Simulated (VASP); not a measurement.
# Bi (R-3m) in VASP: further runs

The runs below take Bi through single point, with PBE exchange alone, LDA.

Everything below comes from runs of VASP 6.6.1. Logs are shortened: lines on timing, memory, paths and dates and some standing lists are left out, and cuts for length are marked.

### 1 The cell of the first run

The structure is trigonal, space group R-3m (No. 166). Conventional cell: a = 4.535 Å, b = 4.535 Å, c = 11.814 Å, α = 90.00°, β = 90.00°, γ = 120.00°. Bi (site symmetry 3m) has 6 Bi at 3.06 to 3.52 Å within 4.0 Å.

### 2 Single point, PBE exchange alone

File INCAR:

```
AGGAC = 0.0 ; ALDAC = 0.0
ALGO = Normal ; EDIFF = 1E-6
ENCUT = 500 ; GGA = PE
GGA_COMPAT = F ; ISIF = 2
ISMEAR = 0 ; LASPH = T
LCHARG = F ; LREAL = F
LWAVE = F ; NBANDS = 22
NELM = 120 ; PREC = Accurate
SIGMA = 0.15
```

File KPOINTS:

```
k-points
0
Gamma
  7 7 7
```

File POSCAR:

```
Bi
1.0
    2.2675000000      1.3091417354      3.9380000000
   -2.2675000000      1.3091417354      3.9380000000
    0.0000000000     -2.6182834708      3.9380000000
Bi
2
Direct
    0.7660000000      0.7660000000      0.7660000000
    0.2340000000      0.2340000000      0.2340000000
```

Potentials or basis: VASP PAW PBE potentials, release 64 (Bi_d).

Started as:

```console
$ cat potpaw_PBE.64/Bi_d/POTCAR > POTCAR
$ mpirun -np 1 vasp_std > vasp.out
```

OUTCAR:

```text
EDIFF = 1E-6
   ENCUT = 500
   GGA = PE
   ISIF = 2
   ISMEAR = 0
   LASPH = T
   LREAL = F
   NELM = 120
   PREC = Accurate

 ion  position               nearest neighbor table
   1  0.766  0.766  0.766-   2 3.06   2 3.06   2 3.06   2 3.52   2 3.52   2 3.52
   2  0.234  0.234  0.234-   1 3.06   1 3.06   1 3.06   1 3.52   1 3.52   1 3.52

  LATTYP: Found a trigonal (rhomboedric) cell.
 ALAT       =     4.7289800521
 COS(alpha) =     0.5401781303

  Lattice vectors:

 A1 = (   2.2675000000,   1.3091417354,   3.9380000000)
 A2 = (  -2.2675000000,   1.3091417354,   3.9380000000)
 A3 = (   0.0000000000,  -2.6182834708,   3.9380000000)

Analysis of symmetry for initial positions (statically):
=====================================================================
 Subroutine PRICEL returns:
 Original cell was already a primitive cell.

 Routine SETGRP: Setting up the symmetry group for a
 trigonal (rhombohedral) supercell.

 Subroutine GETGRP returns: Found 12 space group operations
 (whereof 12 operations were pure point group operations)
 out of a pool of 12 trial point group operations.

The static configuration has the point symmetry D_3d.

Analysis of symmetry for dynamics (positions and initial velocities):
=====================================================================
 Subroutine PRICEL returns:
 Original cell was already a primitive cell.

 Routine SETGRP: Setting up the symmetry group for a
 trigonal (rhombohedral) supercell.

 Subroutine GETGRP returns: Found 12 space group operations
 (whereof 12 operations were pure point group operations)
 out of a pool of 12 trial point group operations.

The dynamic configuration has the point symmetry D_3d.

 Subroutine INISYM returns: Found 12 space group operations
 (whereof 12 operations are pure point group operations),
 and found     1 'primitive' translations

----------------------------------------------------------------------------------------

                                     Primitive cell

  volume of cell :      70.1392

  direct lattice vectors                    reciprocal lattice vectors
     2.267500000  1.309141735  3.938000000     0.220507166  0.127309872  0.084645336
    -2.267500000  1.309141735  3.938000000    -0.220507166  0.127309872  0.084645336
     0.000000000 -2.618283471  3.938000000     0.000000000 -0.254619744  0.084645336

  length of vectors
     4.728980052  4.728980052  4.728980052     0.268320791  0.268320791  0.268320791

  position of ions in fractional coordinates (direct lattice)
     0.766000000  0.766000000  0.766000000
     0.234000000  0.234000000  0.234000000

  ion indices of the primitive-cell ions
   primitive index   ion index
                 1           1
                 2           2

----------------------------------------------------------------------------------------

 KPOINTS: k-points

Automatic generation of k-mesh.
 Grid dimensions read from file:
 generate k-points for:    7    7    7

 Generating k-lattice:

  Cartesian coordinates                     Fractional coordinates (reciprocal lattice)
     0.031501024  0.018187125  0.012092191     0.142857143 -0.000000000  0.000000000
    -0.031501024  0.018187125  0.012092191    -0.000000000  0.142857143  0.000000000
     0.000000000 -0.036374249  0.012092191     0.000000000  0.000000000  0.142857143

  Length of vectors
     0.038331542  0.038331542  0.038331542

  Shift w.r.t. Gamma in fractional coordinates (k-lattice)
     0.000000000  0.000000000  0.000000000

 Subroutine IBZKPT returns following result:
 ===========================================

 Found     44 irreducible k-points:

 Following reciprocal coordinates:
            Coordinates               Weight
  0.000000  0.000000  0.000000      1.000000
  0.142857  0.000000  0.000000      6.000000
  0.285714  0.000000  0.000000      6.000000
  0.428571 -0.000000  0.000000      6.000000
  0.142857  0.142857  0.000000      6.000000
  0.285714  0.142857  0.000000     12.000000
[... 16 lines left out ...]
  0.285714  0.285714  0.142857      6.000000
  0.428571  0.285714  0.142857     12.000000
 [... further k-points ...]
   k-points           NKPTS =     44   k-points in BZ     NKDIM =     44   number of bands    NBANDS=     22
   number of dos      NEDOS =    301   number of ions     NIONS =      2
   total plane-waves  NPLWV =  46656
   dimension x,y,z NGX =    36 NGY =   36 NGZ =   36
   dimension x,y,z NGXF=    72 NGYF=   72 NGZF=   72
   ions per type =               2
   NGX,Y,Z   is equivalent  to a cutoff of  12.66, 12.66, 12.66 a.u.
   NGXF,Y,Z  is equivalent  to a cutoff of  25.31, 25.31, 25.31 a.u.
 SYSTEM =  unknown system
   PREC   = accura    normal or accurate (medium, high low for compatibility)
   ISTART =      0    job   : 0-new  1-cont  2-samecut
   ICHARG =      2    charge: 1-file 2-atom 10-const
   ISPIN  =      1    spin polarized calculation?
   LNONCOLLINEAR =      F non collinear calculations
   LSORBIT =      F    spin-orbit coupling
   LASPH  =      T    aspherical Exc in radial PAW
   ENCUT  =  500.0 eV  36.75 Ry    6.06 a.u.   8.62  8.62  8.62*2*pi/ulx,y,z
   NELM   =    120;   NELMIN=  2; NELMDL= -5     # of ELM steps
   EDIFF  = 0.1E-05   stopping-criterion for ELM
   LREAL  =      F    real-space projection
   EDIFFG = 0.1E-04   stopping-criterion for IOM
   NSW    =      0    number of steps for IOM
   IBRION =     -1    ionic relax: 0-MD 1-quasi-New 2-CG
   NFREE  =      0    steps in history (QN), initial steepest desc. (CG)
   ISIF   =      2    stress and relaxation
   ISYM   =      2    0-nonsym 1-usesym 2-fastsym
   POTIM  = 0.5000    time-step for ionic-motion
   TEBEG  =    0.0;   TEEND  =   0.0 temperature during run
   PSTRESS=    0.0 pullay stress
   NELECT =      30.0000    total number of electrons
   NUPDOWN=      -1.0000    fix difference up-down
   EMIN   =  10.00;   EMAX   =-10.00  energy-range for DOS
   EFERMI =   0.00;   METHOD = LEGACY
   ISMEAR =     0;   SIGMA  =   0.15  broadening in eV -4-tet -1-fermi 0-gaus
   EFERMI_NEDOS =   21; number of points for ismear=-14 and -15
   IALGO  =     38    algorithm
   IMIX   =      4    mixing-type and parameters
     AMIX     =   0.40;   BMIX     =  1.00
     AMIX_MAG =   1.60;   BMIX_MAG =  1.00
  volume/ion in A,a.u.               =      35.07       236.66
  Fermi-wavevector in a.u.,A,eV,Ry     =   1.233469  2.330919 20.700530  1.521446
  Thomas-Fermi vector in A             =   2.368198
   LORBIT       =      0    0 simple, 1 ext, 2 COOP (PROOUT), +10 PAW based schemes
   GGA     = PE    functional components
   LHFCALC =     F    Hartree Fock is set to
   AEXX    =    0.0000 exact exchange contribution
   IVDW    =     0    specifies the selected vdW correction
   LEPSILON=     F    determine dielectric tensor
   LRPA    =     F    only Hartree local field effects (RPA)
 non-spin polarized calculation
 Gauss-broadening in eV      SIGMA  =   0.15
  energy-cutoff  :      500.00
  volume of cell :       70.14
 maximum number of plane-waves:      1795
   NGX = 17   NGY = 17   NGZ = 17

 number of electron      30.0000004 magnetization

 Free energy of the ion-electron system (eV)
  ---------------------------------------------------
  ext. energy  EPLUGINS =         0.00000000
  ---------------------------------------------------
  free energy    TOTEN  =        -5.00597450 eV

  energy without entropy =       -5.00447661  energy(sigma->0) =       -5.00522555

 E-fermi :   7.8391     XC(G=0):  -7.9036

 val. band max:        7.6877871971   @ k =   0.4286   0.2857   0.2857
 cond. band min:       7.9717869323   @ k =   0.4286  -0.0000   0.0000
 fundamental gap:      0.2839997353
 Fermi energy:         7.8390747064

 k-point     1 :       0.0000    0.0000    0.0000
  band No.  band energies     occupation
      1     -14.8340      2.00000
      2     -14.8340      2.00000
      3     -14.6766      2.00000
      4     -14.6766      2.00000
      5     -14.6591      2.00000
      6     -14.4843      2.00000
[... 14 lines left out ...]
     21      13.8497      0.00000
     22      14.3943      0.00000

 k-point     2 :       0.1429    0.0000    0.0000
  band No.  band energies     occupation
      1     -14.8190      2.00000
      2     -14.8147      2.00000
      3     -14.6699      2.00000
      4     -14.6648      2.00000
      5     -14.6488      2.00000
      6     -14.4945      2.00000
[... 14 lines left out ...]
     21      14.0835      0.00000
     22      15.7401      0.00000

 k-point     3 :       0.2857    0.0000    0.0000
  band No.  band energies     occupation
      1     -14.7801      2.00000
      2     -14.7606      2.00000
      3     -14.6551      2.00000
      4     -14.6331      2.00000
      5     -14.6181      2.00000
      6     -14.5282      2.00000
[... 14 lines left out ...]
     21      15.0672      0.00000
     22      18.1062      0.00000

 k-point     4 :       0.4286   -0.0000    0.0000
  band No.  band energies     occupation
      1     -14.7399      2.00000
      2     -14.6860      2.00000
      3     -14.6420      2.00000
      4     -14.5985      2.00000
      5     -14.5923      2.00000
      6     -14.5585      2.00000
[... 14 lines left out ...]
     21      16.6974      0.00000
     22      17.3362      0.00000

 k-point     5 :       0.1429    0.1429    0.0000
  band No.  band energies     occupation
      1     -14.8315      2.00000
      2     -14.7947      2.00000
      3     -14.6758      2.00000
      4     -14.6588      2.00000
      5     -14.6442      2.00000
      6     -14.4986      2.00000
[... 417 lines left out ...]
 k-point    22 :      -0.1429    0.1429    0.1429
  band No.  band energies     occupation
      1     -14.8140      2.00000
      2     -14.7395      2.00000
      3     -14.6721      2.00000
      4     -14.6281      2.00000
      5     -14.6144      2.00000
      6     -14.5320      2.00000
[... 14 lines left out ...]
     21      15.5664      0.00000
     22      16.7601      0.00000

 k-point    23 :       0.2857    0.2857    0.1429
  band No.  band energies     occupation
      1     -14.8156      2.00000
      2     -14.7582      2.00000
      3     -14.6700      2.00000
      4     -14.6448      2.00000
      5     -14.6308      2.00000
      6     -14.5101      2.00000
[... 14 lines left out ...]
     21      15.6654      0.00000
     22      16.3233      0.00000

 k-point    24 :       0.4286    0.2857    0.1429
  band No.  band energies     occupation
      1     -14.7986      2.00000
      2     -14.7228      2.00000
      3     -14.6609      2.00000
      4     -14.6298      2.00000
      5     -14.6106      2.00000
      6     -14.5288      2.00000
[... 14 lines left out ...]
     21      16.3155      0.00000
     22      17.0201      0.00000

 [... further k-points ...]

------------------------ aborting loop because EDIFF is reached ----------------------------------------

  FORCE on cell =-STRESS in cart. coord.  units (eV):
  Direction    XX          YY          ZZ          XY          YZ          ZX
  --------------------------------------------------------------------------------------
  -------------------------------------------------------------------------------------
  Total        4.4978634      4.4978634      4.3307485      0.0000000      0.0000000      0.0000000
  in kB      102.7438688    102.7438688     98.9264951      0.0000000      0.0000000      0.0000000
  external PRESSURE =     101.4714109 kB  Pullay stress =       0.0000000 kB

 VOLUME and BASIS-vectors are now :
 -----------------------------------------------------------------------------
  energy-cutoff  :      500.00
  volume of cell :       70.14
      direct lattice vectors                 reciprocal lattice vectors
     2.267500000  1.309141735  3.938000000     0.220507166  0.127309872  0.084645336
    -2.267500000  1.309141735  3.938000000    -0.220507166  0.127309872  0.084645336
     0.000000000 -2.618283471  3.938000000     0.000000000 -0.254619744  0.084645336

 POSITION                                       TOTAL-FORCE (eV/Angst)
 -----------------------------------------------------------------------------------
      0.00000      0.00000      9.04952         0.000000     -0.000000     -0.388226
      0.00000      0.00000      2.76448         0.000000      0.000000      0.388226
 -----------------------------------------------------------------------------------
    total drift:                               -0.000000      0.000000     -0.000000

  FREE ENERGIE OF THE ION-ELECTRON SYSTEM (eV)
  ---------------------------------------------------
  free  energy   TOTEN  =        -5.0059744956 eV

  energy  without entropy=       -5.0044766143  energy(sigma->0) =       -5.00522555
```

It took 51 s on 1 thread of Intel Xeon 6975P-C (Granite Rapids), shared host; peak memory 0.22 GiB.

Results:

- Free energy: -5.0060 eV
- Pressure: 10.1 GPa
- Largest force: 0.388 eV/Å

Forces on the atoms (eV/Å):
```
Bi   0.000  0.000 -0.388
Bi   0.000  0.000  0.388
```

Levels at points of the mesh, in eV from the Fermi level:
```tsv
k point	band 11	band 12	band 13	band 14	band 15	band 16	band 17	band 18	band 19	band 20
(0.00, 0.00, 0.00)	-13.09	-7.47	-1.46	-1.21	-1.21	2.52	2.96	2.96	5.89	6.01
```

Caveat: the cell stands under pressure; spin-orbit coupling is left out, which moves the levels of the heavy elements.

[end of part 1 of 2]
